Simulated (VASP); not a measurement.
# Cd3N2 (Pm-3m) in VASP: single point with PBE

Aim: the single point of Cd3N2 with PBE.

Program: VASP 6.6.1. These are calculated values, not measurements. Logs are shortened: lines on timing, memory, paths and dates and some standing lists are left out, and cuts for length are marked.

## (1) The cell of the first run

It takes space group Pm-3m (No. 221, cubic). The conventional cell has a = 4.433 Å, b = 4.433 Å, c = 4.433 Å, α = 90.00°, β = 90.00°, γ = 90.00°. Cd (site symmetry 4/mmm) has 2 N at 2.22 Å within 2.9 Å. N (site symmetry m-3m) has 6 Cd at 2.22 Å within 2.9 Å. N (site symmetry m-3m) has 12 Cd at 3.13 Å and 8 N at 3.84 Å within 4.1 Å.

The cell was generated, and may not be a known phase.

## (2) Single point, PBE

File INCAR:

```
SYSTEM = Cd3N2
PREC = Accurate
ENCUT = 600
EDIFF = 1E-6
ISMEAR = 0
SIGMA = 0.15
LREAL = .FALSE.
LASPH = .TRUE.
NELM = 120
ALGO = Normal
ISIF = 2
LWAVE = .FALSE.
LCHARG = .FALSE.
GGA = PE
NBANDS = 57
GGA_COMPAT = .FALSE.
```

File KPOINTS:

```
regular mesh
0
G
  2 2 2
  0 0 0
```

File POSCAR:

```
Cd3N2
1.0
    0.0000000000      4.4333519649      4.4333519649
    4.4333519649      0.0000000000      4.4333519649
    4.4333519649      4.4333519649      0.0000000000
Cd N
6 4
Direct
    0.2500010412      0.7499989588      0.7499989588
    0.7499989588      0.2500010412      0.2500010412
    0.7499989588      0.2500010412      0.7499989588
    0.2500010412      0.7499989588      0.2500010412
    0.7499989588      0.7499989588      0.2500010412
    0.2500010412      0.2500010412      0.7499989588
    0.5000000000      0.5000000000      0.5000000000
    0.0000000000      0.0000000000      0.0000000000
    0.2500000000      0.2500000000      0.2500000000
    0.7500000000      0.7500000000      0.7500000000
```

Potentials or basis: VASP PAW PBE potentials, release 64 (Cd, N).

Run with:

```
$ cat potpaw_PBE.64/Cd/POTCAR potpaw_PBE.64/N/POTCAR > POTCAR
$ mpirun -np 1 vasp_std > vasp.out
```

OUTCAR:

```text
SYSTEM = Cd3N2
   PREC = Accurate
   ENCUT = 600
   EDIFF = 1E-6
   ISMEAR = 0
   LREAL = .FALSE.
   LASPH = .TRUE.
   NELM = 120
   ISIF = 2
   GGA = PE

 ion  position               nearest neighbor table
   1  0.250  0.750  0.750-   7 2.22   8 2.22   5 3.13   6 3.13   3 3.13   4 3.13   6 3.13   4 3.13
                             3 3.13   5 3.13
   2  0.750  0.250  0.250-   7 2.22   8 2.22   5 3.13   6 3.13   3 3.13   4 3.13   6 3.13   4 3.13
                             3 3.13   5 3.13
   3  0.750  0.250  0.750-   7 2.22   8 2.22   5 3.13   6 3.13   1 3.13   2 3.13   6 3.13   1 3.13
                             2 3.13   5 3.13
   4  0.250  0.750  0.250-   7 2.22   8 2.22   5 3.13   6 3.13   1 3.13   2 3.13   6 3.13   1 3.13
                             2 3.13   5 3.13
   5  0.750  0.750  0.250-   7 2.22   8 2.22   3 3.13   4 3.13   1 3.13   2 3.13   2 3.13   3 3.13
                             4 3.13   1 3.13
   6  0.250  0.250  0.750-   7 2.22   8 2.22   3 3.13   4 3.13   1 3.13   2 3.13   4 3.13   1 3.13
                             2 3.13   3 3.13
   7  0.500  0.500  0.500-   1 2.22   2 2.22   3 2.22   4 2.22   5 2.22   6 2.22
   8  0.000  0.000  0.000-   1 2.22   2 2.22   3 2.22   4 2.22   5 2.22   6 2.22
   9  0.250  0.250  0.250-
  10  0.750  0.750  0.750-

  LATTYP: Found a face centered cubic cell.
 ALAT       =     8.8667039298

  Lattice vectors:

 A1 = (   0.0000000000,   4.4333519649,   4.4333519649)
 A2 = (   4.4333519649,   0.0000000000,   4.4333519649)
 A3 = (   4.4333519649,   4.4333519649,   0.0000000000)

Analysis of symmetry for initial positions (statically):
=====================================================================
 Subroutine PRICEL returns following result:

  LATTYP: Found a simple cubic cell.
 ALAT       =     4.4333519649

  Lattice vectors:

 A1 = (  -4.4333519649,   0.0000000000,   0.0000000000)
 A2 = (   0.0000000000,   0.0000000000,   4.4333519649)
 A3 = (   0.0000000000,   4.4333519649,   0.0000000000)

   2 primitive cells build up your supercell.

 Routine SETGRP: Setting up the symmetry group for a
 face centered cubic supercell.

 Subroutine GETGRP returns: Found 48 space group operations
 (whereof 48 operations were pure point group operations)
 out of a pool of 48 trial point group operations.

The static configuration has the point symmetry O_h .

Analysis of symmetry for dynamics (positions and initial velocities):
=====================================================================
 Subroutine PRICEL returns following result:

  LATTYP: Found a simple cubic cell.
 ALAT       =     4.4333519649

  Lattice vectors:

 A1 = (  -4.4333519649,   0.0000000000,   0.0000000000)
 A2 = (   0.0000000000,   0.0000000000,   4.4333519649)
 A3 = (   0.0000000000,   4.4333519649,   0.0000000000)

   2 primitive cells build up your supercell.

 Routine SETGRP: Setting up the symmetry group for a
 face centered cubic supercell.

 Subroutine GETGRP returns: Found 48 space group operations
 (whereof 48 operations were pure point group operations)
 out of a pool of 48 trial point group operations.

The dynamic configuration has the point symmetry O_h .

 Subroutine INISYM returns: Found 48 space group operations
 (whereof 48 operations are pure point group operations),
 and found     2 'primitive' translations

----------------------------------------------------------------------------------------

                                     Primitive cell

  volume of cell :      87.1358

  direct lattice vectors                    reciprocal lattice vectors
    -4.433351965  0.000000000  0.000000000    -0.225562962  0.000000000  0.000000000
     0.000000000  0.000000000  4.433351965     0.000000000  0.000000000  0.225562962
     0.000000000  4.433351965  0.000000000     0.000000000  0.225562962  0.000000000

  length of vectors
     4.433351965  4.433351965  4.433351965     0.225562962  0.225562962  0.225562962

  position of ions in fractional coordinates (direct lattice)
     0.500002082  0.000000000  0.000000000
     0.000000000  0.000000000  0.500002082
     0.000000000  0.500002082  0.000000000
     0.000000000  0.000000000  0.000000000
     0.500000000  0.500000000  0.500000000

  ion indices of the primitive-cell ions
   primitive index   ion index
                 1           1
                 2           4
                 3           6
                 4           7
                 5          10

----------------------------------------------------------------------------------------

 KPOINTS: regular mesh

Automatic generation of k-mesh.
 Grid dimensions read from file:
 generate k-points for:    2    2    2

 Generating k-lattice:

  Cartesian coordinates                     Fractional coordinates (reciprocal lattice)
    -0.056390740  0.056390740  0.056390740     0.500000000  0.000000000  0.000000000
     0.056390740 -0.056390740  0.056390740     0.000000000  0.500000000  0.000000000
     0.056390740  0.056390740 -0.056390740     0.000000000  0.000000000  0.500000000

  Length of vectors
     0.097671628  0.097671628  0.097671628

  Shift w.r.t. Gamma in fractional coordinates (k-lattice)
     0.000000000  0.000000000  0.000000000

 Subroutine IBZKPT returns following result:
 ===========================================

 Found      3 irreducible k-points:

 Following reciprocal coordinates:
            Coordinates               Weight
  0.000000  0.000000  0.000000      1.000000
  0.500000  0.000000  0.000000      4.000000
  0.500000  0.500000  0.000000      3.000000
   k-points           NKPTS =      3   k-points in BZ     NKDIM =      3   number of bands    NBANDS=     57
   number of dos      NEDOS =    301   number of ions     NIONS =     10
   total plane-waves  NPLWV = 125000
   dimension x,y,z NGX =    50 NGY =   50 NGZ =   50
   dimension x,y,z NGXF=   100 NGYF=  100 NGZF=  100
   ions per type =               6   4
   NGX,Y,Z   is equivalent  to a cutoff of  13.26, 13.26, 13.26 a.u.
   NGXF,Y,Z  is equivalent  to a cutoff of  26.52, 26.52, 26.52 a.u.
 SYSTEM =  Cd3N2
   PREC   = accura    normal or accurate (medium, high low for compatibility)
   ISTART =      0    job   : 0-new  1-cont  2-samecut
   ICHARG =      2    charge: 1-file 2-atom 10-const
   ISPIN  =      1    spin polarized calculation?
   LNONCOLLINEAR =      F non collinear calculations
   LSORBIT =      F    spin-orbit coupling
   LASPH  =      T    aspherical Exc in radial PAW
   ENCUT  =  600.0 eV  44.10 Ry    6.64 a.u.  12.52 12.52 12.52*2*pi/ulx,y,z
   NELM   =    120;   NELMIN=  2; NELMDL= -5     # of ELM steps
   EDIFF  = 0.1E-05   stopping-criterion for ELM
   LREAL  =      F    real-space projection
   EDIFFG = 0.1E-04   stopping-criterion for IOM
   NSW    =      0    number of steps for IOM
   IBRION =     -1    ionic relax: 0-MD 1-quasi-New 2-CG
   NFREE  =      0    steps in history (QN), initial steepest desc. (CG)
   ISIF   =      2    stress and relaxation
   ISYM   =      2    0-nonsym 1-usesym 2-fastsym
   POTIM  = 0.5000    time-step for ionic-motion
   TEBEG  =    0.0;   TEEND  =   0.0 temperature during run
   PSTRESS=    0.0 pullay stress
   NELECT =      92.0000    total number of electrons
   NUPDOWN=      -1.0000    fix difference up-down
   EMIN   =  10.00;   EMAX   =-10.00  energy-range for DOS
   EFERMI =   0.00;   METHOD = LEGACY
   ISMEAR =     0;   SIGMA  =   0.15  broadening in eV -4-tet -1-fermi 0-gaus
   EFERMI_NEDOS =   21; number of points for ismear=-14 and -15
   IALGO  =     38    algorithm
   IMIX   =      4    mixing-type and parameters
     AMIX     =   0.40;   BMIX     =  1.00
     AMIX_MAG =   1.60;   BMIX_MAG =  1.00
  volume/ion in A,a.u.               =      17.43       117.60
  Fermi-wavevector in a.u.,A,eV,Ry     =   1.323108  2.500311 23.818553  1.750614
  Thomas-Fermi vector in A             =   2.452740
   LORBIT       =      0    0 simple, 1 ext, 2 COOP (PROOUT), +10 PAW based schemes
   GGA     = PE    functional components
   LHFCALC =     F    Hartree Fock is set to
   AEXX    =    0.0000 exact exchange contribution
   IVDW    =     0    specifies the selected vdW correction
   LEPSILON=     F    determine dielectric tensor
   LRPA    =     F    only Hartree local field effects (RPA)
 non-spin polarized calculation
 Gauss-broadening in eV      SIGMA  =   0.15
  energy-cutoff  :      600.00
  volume of cell :      174.27
 maximum number of plane-waves:      5817
   NGX = 25   NGY = 25   NGZ = 25

 number of electron      91.9999991 magnetization

 Free energy of the ion-electron system (eV)
  ---------------------------------------------------
  ext. energy  EPLUGINS =         0.00000000
  ---------------------------------------------------
  free energy    TOTEN  =       -26.69668000 eV

  energy without entropy =      -26.62179373  energy(sigma->0) =      -26.65923687

 E-fermi :   2.0520     XC(G=0): -10.6520

 val. band max:        1.8694482150   @ k =   0.5000   0.5000   0.0000
 cond. band min:       2.0659859211   @ k =   0.5000   0.5000   0.0000
 fundamental gap:      0.1965377061
 Fermi energy:         2.0519938394

 k-point     1 :       0.0000    0.0000    0.0000
  band No.  band energies     occupation
      1     -13.6736      2.00000
      2     -12.3845      2.00000
      3      -9.5713      2.00000
      4      -9.4041      2.00000
      5      -7.7719      2.00000
      6      -7.7719      2.00000
[... 49 lines left out ...]
     56       7.7628      0.00000
     57       8.2458      0.00000

 k-point     2 :       0.5000    0.0000    0.0000
  band No.  band energies     occupation
      1     -13.1093      2.00000
      2     -13.1079      2.00000
      3      -9.4038      2.00000
      4      -9.4038      2.00000
      5      -7.1323      2.00000
      6      -7.1321      2.00000
[... 49 lines left out ...]
     56       6.5529      0.00000
     57       6.5530      0.00000

 k-point     3 :       0.5000    0.5000    0.0000
  band No.  band energies     occupation
      1     -13.2885      2.00000
      2     -12.8666      2.00000
      3      -9.4101      2.00000
      4      -9.3423      2.00000
      5      -7.4860      2.00000
      6      -7.4860      2.00000
[... 49 lines left out ...]
     56       7.2751      0.00000
     57       7.8250      0.00000

------------------------ aborting loop because EDIFF is reached ----------------------------------------

  FORCE on cell =-STRESS in cart. coord.  units (eV):
  Direction    XX          YY          ZZ          XY          YZ          ZX
  --------------------------------------------------------------------------------------
  -------------------------------------------------------------------------------------
  Total        0.4525860      0.4525860      0.4525860      0.0000000      0.0000000      0.0000000
  in kB        4.1608793      4.1608793      4.1608793      0.0000000      0.0000000      0.0000000
  external PRESSURE =       4.1608793 kB  Pullay stress =       0.0000000 kB

 VOLUME and BASIS-vectors are now :
 -----------------------------------------------------------------------------
  energy-cutoff  :      600.00
  volume of cell :      174.27
      direct lattice vectors                 reciprocal lattice vectors
     0.000000000  4.433351965  4.433351965    -0.112781481  0.112781481  0.112781481
     4.433351965  0.000000000  4.433351965     0.112781481 -0.112781481  0.112781481
     4.433351965  4.433351965  0.000000000     0.112781481  0.112781481 -0.112781481

 POSITION                                       TOTAL-FORCE (eV/Angst)
 -----------------------------------------------------------------------------------
      6.65002      4.43335      4.43335        -0.000000     -0.000000      0.000000
      2.21669      4.43335      4.43335        -0.000000     -0.000000      0.000000
      4.43335      6.65002      4.43335         0.000000     -0.000000      0.000000
      4.43335      2.21669      4.43335         0.000000      0.000000      0.000000
      4.43335      4.43335      6.65002         0.000000     -0.000000      0.000000
      4.43335      4.43335      2.21669         0.000000     -0.000000     -0.000000
      4.43335      4.43335      4.43335         0.000000     -0.000000      0.000000
      0.00000      0.00000      0.00000         0.000000     -0.000000      0.000000
      2.21668      2.21668      2.21668         0.000000     -0.000000      0.000000
      6.65003      6.65003      6.65003         0.000000     -0.000000      0.000000
 -----------------------------------------------------------------------------------
    total drift:                                0.000000      0.000000      0.000000

  FREE ENERGIE OF THE ION-ELECTRON SYSTEM (eV)
  ---------------------------------------------------
  free  energy   TOTEN  =       -26.6966800029 eV

  energy  without entropy=      -26.6217937276  energy(sigma->0) =      -26.65923687
```

It took 71 s on 1 thread of Intel Xeon 8481C, shared host; peak memory 0.34 GiB.

Results:

```
Free energy            : -26.6967 eV
Pressure               : 0.4 GPa
Band gap on the k mesh : zero (bands 46 and 47 overlap by 0.44 eV)
```

Caveat: the k points lie up to 0.61 Å⁻¹ apart; semilocal functionals underestimate gaps, and a narrow one can read as zero.

The gap in the log of VASP goes by the Fermi energy; the results here count the filled bands.